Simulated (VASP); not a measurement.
# ZnS (P6_3mc) in VASP: further runs

Runs on ZnS. Level: r2SCAN. Tasks: single point.

All numbers are computed with VASP 6.6.1; they aren't measurements. Logs are shortened: lines on timing, memory, paths and dates and some standing lists are left out, and cuts for length are marked.

### Step 1. The cell of the first run

It takes space group P6_3mc (No. 186, hexagonal). Conventional cell: a = 3.768 Å, b = 3.768 Å, c = 6.183 Å, α = 90.00°, β = 90.00°, γ = 120.00°. Zn (site symmetry 3m) has 4 S at 2.31 Å within 3.1 Å. Within 3.1 Å of S (site symmetry 3m) lie 4 Zn at 2.31 Å.

### Step 2. Single point, r2SCAN (19.01 Å³/atom)

File POSCAR:

```
ZnS
1.0
    3.7678291800      0.0000000000      0.0000000000
   -1.8839145900      3.2630357870      0.0000000000
    0.0000000000      0.0000000000      6.1832574252
Zn S
2 2
Direct
    0.3333333333      0.6666666667      0.0054956327
    0.6666666667      0.3333333333      0.5054956327
    0.3333333333      0.6666666667      0.3795043673
    0.6666666667      0.3333333333      0.8795043673
```

File INCAR.step1:

```
SYSTEM = ZnS
PREC = Accurate
ENCUT = 550
ISMEAR = 0
SIGMA = 0.01
LREAL = .False.
LASPH = .True.
NELM = 120
NBANDS = 26
GGA = PE
ALGO = Normal
EDIFF = 1E-5
LWAVE = .True.
LCHARG = .False.
GGA_COMPAT = .False.
```

File INCAR.step2:

```
SYSTEM = ZnS
PREC = Accurate
ENCUT = 550
EDIFF = 1E-6
ISMEAR = 0
SIGMA = 0.01
LREAL = .False.
LASPH = .True.
NELM = 120
ALGO = Normal
ISIF = 2
LWAVE = .False.
LCHARG = .False.
METAGGA = R2SCAN
LMIXTAU = .True.
NBANDS = 26
ISTART = 1
GGA_COMPAT = .False.
```

File KPOINTS:

```
regular mesh
0
Gamma
  6 6 4
  0 0 0
```

Potentials or basis: VASP PAW PBE potentials, release 64 (Zn, S).

Run with:

```bash
cat potpaw_PBE.64/Zn/POTCAR potpaw_PBE.64/S/POTCAR > POTCAR
cp INCAR.step1 INCAR
mpirun -np 1 vasp_std > vasp.out
cp INCAR.step2 INCAR
mpirun -np 1 vasp_std > vasp.out
```

OUTCAR:

```text
SYSTEM = ZnS
   PREC = Accurate
   ENCUT = 550
   EDIFF = 1E-6
   ISMEAR = 0
   LREAL = .False.
   LASPH = .True.
   NELM = 120
   ISIF = 2
   METAGGA = R2SCAN
   ISTART = 1

 ion  position               nearest neighbor table
   1  0.333  0.667  0.005-   4 2.31   4 2.31   4 2.31   3 2.31
   2  0.667  0.333  0.505-   3 2.31   3 2.31   3 2.31   4 2.31
   3  0.333  0.667  0.380-   2 2.31   2 2.31   2 2.31   1 2.31
   4  0.667  0.333  0.880-   1 2.31   1 2.31   1 2.31   2 2.31

  LATTYP: Found a hexagonal cell.
 ALAT       =     3.7678291800
 C/A-ratio  =     1.6410662824

  Lattice vectors:

 A1 = (   3.7678291800,   0.0000000000,   0.0000000000)
 A2 = (  -1.8839145900,   3.2630357870,   0.0000000000)
 A3 = (   0.0000000000,   0.0000000000,   6.1832574252)

Analysis of symmetry for initial positions (statically):
=====================================================================
 Subroutine PRICEL returns:
 Original cell was already a primitive cell.

 Routine SETGRP: Setting up the symmetry group for a
 hexagonal supercell.

 Subroutine GETGRP returns: Found 12 space group operations
 (whereof  6 operations were pure point group operations)
 out of a pool of 24 trial point group operations.

The static configuration has the point symmetry C_3v.
 The point group associated with its full space group is C_6v.

Analysis of symmetry for dynamics (positions and initial velocities):
=====================================================================
 Subroutine PRICEL returns:
 Original cell was already a primitive cell.

 Routine SETGRP: Setting up the symmetry group for a
 hexagonal supercell.

 Subroutine GETGRP returns: Found 12 space group operations
 (whereof  6 operations were pure point group operations)
 out of a pool of 24 trial point group operations.

The dynamic configuration has the point symmetry C_3v.
 The point group associated with its full space group is C_6v.

 Subroutine INISYM returns: Found 12 space group operations
 (whereof  6 operations are pure point group operations),
 and found     1 'primitive' translations

----------------------------------------------------------------------------------------

                                     Primitive cell

  volume of cell :      76.0204

  direct lattice vectors                    reciprocal lattice vectors
     3.767829180  0.000000000  0.000000000     0.265404813  0.153231540  0.000000000
    -1.883914590  3.263035787  0.000000000     0.000000000  0.306463081  0.000000000
     0.000000000  0.000000000  6.183257425     0.000000000  0.000000000  0.161727053

  length of vectors
     3.767829180  3.767829180  6.183257425     0.306463081  0.306463081  0.161727053

  position of ions in fractional coordinates (direct lattice)
     0.333333333  0.666666667  0.005495633
     0.666666667  0.333333333  0.505495633
     0.333333333  0.666666667  0.379504367
     0.666666667  0.333333333  0.879504367

  ion indices of the primitive-cell ions
   primitive index   ion index
                 1           1
                 2           2
                 3           3
                 4           4

----------------------------------------------------------------------------------------

 KPOINTS: regular mesh

Automatic generation of k-mesh.
 Grid dimensions read from file:
 generate k-points for:    6    6    4

 Generating k-lattice:

  Cartesian coordinates                     Fractional coordinates (reciprocal lattice)
     0.044234136  0.025538590  0.000000000     0.166666667  0.000000000  0.000000000
     0.000000000  0.051077180  0.000000000     0.000000000  0.166666667  0.000000000
     0.000000000  0.000000000  0.040431763     0.000000000  0.000000000  0.250000000

  Length of vectors
     0.051077180  0.051077180  0.040431763

  Shift w.r.t. Gamma in fractional coordinates (k-lattice)
     0.000000000  0.000000000  0.000000000

 Subroutine IBZKPT returns following result:
 ===========================================

 Found     21 irreducible k-points:

 Following reciprocal coordinates:
            Coordinates               Weight
  0.000000  0.000000  0.000000      1.000000
  0.166667  0.000000  0.000000      6.000000
  0.333333  0.000000  0.000000      6.000000
  0.500000  0.000000  0.000000      3.000000
  0.166667  0.166667  0.000000      6.000000
  0.333333  0.166667  0.000000     12.000000
[... 13 lines left out ...]
  0.333333  0.166667  0.500000     12.000000
  0.333333  0.333333  0.500000      2.000000
   k-points           NKPTS =     21   k-points in BZ     NKDIM =     21   number of bands    NBANDS=     26
   number of dos      NEDOS =    301   number of ions     NIONS =      4
   total plane-waves  NPLWV =  43200
   dimension x,y,z NGX =    30 NGY =   30 NGZ =   48
   dimension x,y,z NGXF=    60 NGYF=   60 NGZF=   96
   ions per type =               2   2
   NGX,Y,Z   is equivalent  to a cutoff of  13.24, 13.24, 12.91 a.u.
   NGXF,Y,Z  is equivalent  to a cutoff of  26.47, 26.47, 25.81 a.u.
 SYSTEM =  ZnS
   PREC   = accura    normal or accurate (medium, high low for compatibility)
   ISTART =      1    job   : 0-new  1-cont  2-samecut
   ICHARG =      0    charge: 1-file 2-atom 10-const
   ISPIN  =      1    spin polarized calculation?
   LNONCOLLINEAR =      F non collinear calculations
   LSORBIT =      F    spin-orbit coupling
   LASPH  =      T    aspherical Exc in radial PAW
   ENCUT  =  550.0 eV  40.42 Ry    6.36 a.u.   7.20  7.20 11.82*2*pi/ulx,y,z
   NELM   =    120;   NELMIN=  2; NELMDL=  0     # of ELM steps
   EDIFF  = 0.1E-05   stopping-criterion for ELM
   LREAL  =      F    real-space projection
   EDIFFG = 0.1E-04   stopping-criterion for IOM
   NSW    =      0    number of steps for IOM
   IBRION =     -1    ionic relax: 0-MD 1-quasi-New 2-CG
   NFREE  =      0    steps in history (QN), initial steepest desc. (CG)
   ISIF   =      2    stress and relaxation
   ISYM   =      2    0-nonsym 1-usesym 2-fastsym
   POTIM  = 0.5000    time-step for ionic-motion
   TEBEG  =    0.0;   TEEND  =   0.0 temperature during run
   PSTRESS=    0.0 pullay stress
   NELECT =      36.0000    total number of electrons
   NUPDOWN=      -1.0000    fix difference up-down
   EMIN   =  10.00;   EMAX   =-10.00  energy-range for DOS
   EFERMI =   0.00;   METHOD = LEGACY
   ISMEAR =     0;   SIGMA  =   0.01  broadening in eV -4-tet -1-fermi 0-gaus
   EFERMI_NEDOS =   21; number of points for ismear=-14 and -15
   IALGO  =     38    algorithm
   IMIX   =      4    mixing-type and parameters
     AMIX     =   0.40;   BMIX     =  1.00
     AMIX_MAG =   1.60;   BMIX_MAG =  1.00
  volume/ion in A,a.u.               =      19.01       128.25
  Fermi-wavevector in a.u.,A,eV,Ry     =   1.276044  2.411373 22.154196  1.628287
  Thomas-Fermi vector in A             =   2.408722
   LORBIT       =      0    0 simple, 1 ext, 2 COOP (PROOUT), +10 PAW based schemes
   METAGGA = R2SCAN    functional components
   LHFCALC =     F    Hartree Fock is set to
   AEXX    =    0.0000 exact exchange contribution
   IVDW    =     0    specifies the selected vdW correction
   LEPSILON=     F    determine dielectric tensor
   LRPA    =     F    only Hartree local field effects (RPA)
 non-spin polarized calculation
 Gauss-broadening in eV      SIGMA  =   0.01
  energy-cutoff  :      550.00
  volume of cell :       76.02
 maximum number of plane-waves:      2244
 NGX is ok and might be reduce to    30

 number of electron      36.0000032 magnetization

 Free energy of the ion-electron system (eV)
  ---------------------------------------------------
  ext. energy  EPLUGINS =         0.00000000
  ---------------------------------------------------
  free energy    TOTEN  =       -37.70266204 eV

  energy without entropy =      -37.70266204  energy(sigma->0) =      -37.70266204

 E-fermi :   2.2980     XC(G=0): -10.4672

 val. band max:        2.2115783363   @ k =   0.0000   0.0000   0.0000
 cond. band min:       5.1448136718   @ k =   0.0000   0.0000   0.0000
 fundamental gap:      2.9332353355
 Fermi energy:         2.2979865869

 k-point     1 :       0.0000    0.0000    0.0000
  band No.  band energies     occupation
      1     -11.7682      2.00000
      2     -10.7490      2.00000
      3      -4.4551      2.00000
      4      -4.4367      2.00000
      5      -4.4367      2.00000
      6      -4.3398      2.00000
[... 18 lines left out ...]
     25      10.4606      0.00000
     26      12.2348      0.00000

 k-point     2 :       0.1667    0.0000    0.0000
  band No.  band energies     occupation
      1     -11.5698      2.00000
      2     -10.6407      2.00000
      3      -4.4529      2.00000
      4      -4.4130      2.00000
      5      -4.3981      2.00000
      6      -4.3142      2.00000
[... 18 lines left out ...]
     25      10.9815      0.00000
     26      11.3392      0.00000

 k-point     3 :       0.3333    0.0000    0.0000
  band No.  band energies     occupation
      1     -11.0923      2.00000
      2     -10.4469      2.00000
      3      -4.4447      2.00000
      4      -4.3454      2.00000
      5      -4.3367      2.00000
      6      -4.1773      2.00000
[... 18 lines left out ...]
     25      11.4910      0.00000
     26      12.7714      0.00000

 k-point     4 :       0.5000    0.0000    0.0000
  band No.  band energies     occupation
      1     -10.7609      2.00000
      2     -10.4071      2.00000
      3      -4.4268      2.00000
      4      -4.3163      2.00000
      5      -4.1842      2.00000
      6      -4.1516      2.00000
[... 18 lines left out ...]
     25      11.9152      0.00000
     26      14.5771      0.00000

 k-point     5 :       0.1667    0.1667    0.0000
  band No.  band energies     occupation
      1     -11.2278      2.00000
      2     -10.4890      2.00000
      3      -4.4086      2.00000
      4      -4.3840      2.00000
      5      -4.3502      2.00000
      6      -4.2564      2.00000
[... 18 lines left out ...]
     25      11.2886      0.00000
     26      11.8255      0.00000

 k-point     6 :       0.3333    0.1667    0.0000
  band No.  band energies     occupation
      1     -10.7766      2.00000
      2     -10.3990      2.00000
      3      -4.4041      2.00000
      4      -4.3038      2.00000
      5      -4.1952      2.00000
      6      -4.1262      2.00000
[... 340 lines left out ...]
 k-point    18 :       0.5000    0.0000    0.5000
  band No.  band energies     occupation
      1     -10.5741      2.00000
      2     -10.5741      2.00000
      3      -4.4386      2.00000
      4      -4.4386      2.00000
      5      -4.2085      2.00000
      6      -4.2085      2.00000
[... 18 lines left out ...]
     25      12.1990      0.00000
     26      12.1990      0.00000

 k-point    19 :       0.1667    0.1667    0.5000
  band No.  band energies     occupation
      1     -10.8744      2.00000
      2     -10.8744      2.00000
      3      -4.4298      2.00000
      4      -4.4298      2.00000
      5      -4.2977      2.00000
      6      -4.2977      2.00000
[... 18 lines left out ...]
     25      11.1882      0.00000
     26      11.1882      0.00000

 k-point    20 :       0.3333    0.1667    0.5000
  band No.  band energies     occupation
      1     -10.5792      2.00000
      2     -10.5792      2.00000
      3      -4.3814      2.00000
      4      -4.3814      2.00000
      5      -4.2221      2.00000
      6      -4.2221      2.00000
[... 18 lines left out ...]
     25      12.0121      0.00000
     26      12.0121      0.00000

 k-point    21 :       0.3333    0.3333    0.5000
  band No.  band energies     occupation
      1     -10.4778      2.00000
      2     -10.4778      2.00000
      3      -4.2961      2.00000
      4      -4.2961      2.00000
      5      -4.2553      2.00000
      6      -4.2553      2.00000
[... 18 lines left out ...]
     25      12.4740      0.00000
     26      12.4740      0.00000

------------------------ aborting loop because EDIFF is reached ----------------------------------------

  FORCE on cell =-STRESS in cart. coord.  units (eV):
  Direction    XX          YY          ZZ          XY          YZ          ZX
  --------------------------------------------------------------------------------------
  -------------------------------------------------------------------------------------
  Total        1.2005962      1.2005962      1.2407111      0.0000000     -0.0000000      0.0000000
  in kB       25.3033014     25.3033014     26.1487477      0.0000000     -0.0000000      0.0000000
  external PRESSURE =      25.5851168 kB  Pullay stress =       0.0000000 kB

 VOLUME and BASIS-vectors are now :
 -----------------------------------------------------------------------------
  energy-cutoff  :      550.00
  volume of cell :       76.02
      direct lattice vectors                 reciprocal lattice vectors
     3.767829180  0.000000000  0.000000000     0.265404813  0.153231540  0.000000000
    -1.883914590  3.263035787  0.000000000     0.000000000  0.306463081  0.000000000
     0.000000000  0.000000000  6.183257425     0.000000000  0.000000000  0.161727053

 POSITION                                       TOTAL-FORCE (eV/Angst)
 -----------------------------------------------------------------------------------
     -0.00000      2.17536      0.03398         0.000000     -0.000000      0.000484
      1.88391      1.08768      3.12561        -0.000000     -0.000000      0.000484
     -0.00000      2.17536      2.34657         0.000000     -0.000000     -0.000484
      1.88391      1.08768      5.43820        -0.000000      0.000000     -0.000484
 -----------------------------------------------------------------------------------
    total drift:                               -0.000000     -0.000000     -0.003560

  FREE ENERGIE OF THE ION-ELECTRON SYSTEM (eV)
  ---------------------------------------------------
  free  energy   TOTEN  =       -37.7026620373 eV

  energy  without entropy=      -37.7026620373  energy(sigma->0) =      -37.70266204
```

Run time: 3.5 min. Hardware: 1 thread of Intel Xeon (Emerald Rapids), shared host; peak memory 0.22 GiB.

Results:

| Property | Result |
| --- | --- |
| Free energy | -37.7027 eV |
| Pressure | 2.6 GPa |
| Band gap on the k mesh | 2.93 eV |

Levels at points of the mesh, in eV from the valence-band top:
| k point | band 14 | band 15 | band 16 | band 17 | band 18 | band 19 | band 20 | band 21 | band 22 | band 23 |
| --- | --- | --- | --- | --- | --- | --- | --- | --- | --- | --- |
| (0.00, 0.00, 0.00) | -0.97 | -0.97 | -0.09 | 0.00 | 0.00 | 2.93 | 3.68 | 6.77 | 6.77 | 7.05 |
| (0.50, 0.00, 0.00) | -4.31 | -3.51 | -2.43 | -1.82 | -0.96 | 4.01 | 4.85 | 5.42 | 7.34 | 8.13 |
| (0.00, 0.00, 0.50) | -2.98 | -0.51 | -0.51 | -0.51 | -0.51 | 4.20 | 4.20 | 7.24 | 7.24 | 7.24 |
| (0.50, 0.00, 0.50) | -5.11 | -1.76 | -1.76 | -1.75 | -1.75 | 3.96 | 3.96 | 5.64 | 5.64 | 9.42 |

Caveat: the PAW data sets were made with another functional, which shifts forces and pressure a little.

### Step 3. Single point, r2SCAN (20.18 Å³/atom)

This run uses another cell than the first one, of 20.18 Å³/atom.

File POSCAR:

```
ZnS
1.0
    3.8439674546      0.0000000000      0.0000000000
   -1.9219837273      3.3289734670      0.0000000000
    0.0000000000      0.0000000000      6.3082053805
Zn S
2 2
Direct
    0.3333333333      0.6666666667      0.0053045773
    0.6666666667      0.3333333333      0.5053045773
    0.3333333333      0.6666666667      0.3796954227
    0.6666666667      0.3333333333      0.8796954227
```

File INCAR.step1:

```
PREC = Accurate ; ENCUT = 550
ISMEAR = 0 ; SIGMA = 0.01
LREAL = False ; LASPH = True
NELM = 120 ; NBANDS = 26
GGA = PE ; ALGO = Normal
EDIFF = 1E-5 ; LWAVE = True
LCHARG = False ; GGA_COMPAT = False
```

File INCAR.step2:

```
PREC = Accurate ; ENCUT = 550
EDIFF = 1E-6 ; ISMEAR = 0
SIGMA = 0.01 ; LREAL = False
LASPH = True ; NELM = 120
ALGO = Normal ; ISIF = 2
LWAVE = False ; LCHARG = False
METAGGA = R2SCAN ; LMIXTAU = True
NBANDS = 26 ; ISTART = 1
GGA_COMPAT = False
```

File KPOINTS:

```
Automatic mesh
0
Gamma
  6 6 4
```

Potentials or basis: VASP PAW PBE potentials, release 64 (Zn, S).

Run with:

```bash
cat potpaw_PBE.64/Zn/POTCAR potpaw_PBE.64/S/POTCAR > POTCAR
cp INCAR.step1 INCAR
mpirun -np 1 vasp_std > vasp.out
cp INCAR.step2 INCAR
mpirun -np 1 vasp_std > vasp.out
```

Run time: 3.7 min. Hardware: 1 thread of Intel Xeon (Emerald Rapids), shared host; peak memory 0.22 GiB.

Results (log left out):

| Property | Result |
| --- | --- |
| Free energy | -37.7037 eV |
| Pressure | -2.1 GPa |
| Largest force | 0.014 eV/Å |
| Band gap on the k mesh | 2.64 eV |

Forces on the atoms (eV/Å):
```
Zn   0.000  0.000  0.014
Zn   0.000  0.000  0.014
S    0.000  0.000 -0.014
S    0.000  0.000 -0.014
```

Stress tensor (GPa, compression positive):
```
-2.09  0.00  0.00
 0.00 -2.09  0.00
 0.00  0.00 -2.22
```

Levels at points of the mesh, in eV from the valence-band top:
```tsv
k point	band 16	band 17	band 18	band 19	band 20	band 21
(0.00, 0.00, 0.00)	-0.08	0.00	0.00	2.64	3.56	6.82
(0.50, 0.00, 0.00)	-2.20	-1.64	-0.87	4.07	4.69	5.47
(0.00, 0.00, 0.50)	-0.46	-0.46	-0.46	4.02	4.02	7.27
(0.50, 0.00, 0.50)	-1.61	-1.58	-1.58	3.95	3.95	5.67
```

Caveat: the PAW data sets were made with another functional, which shifts forces and pressure a little.
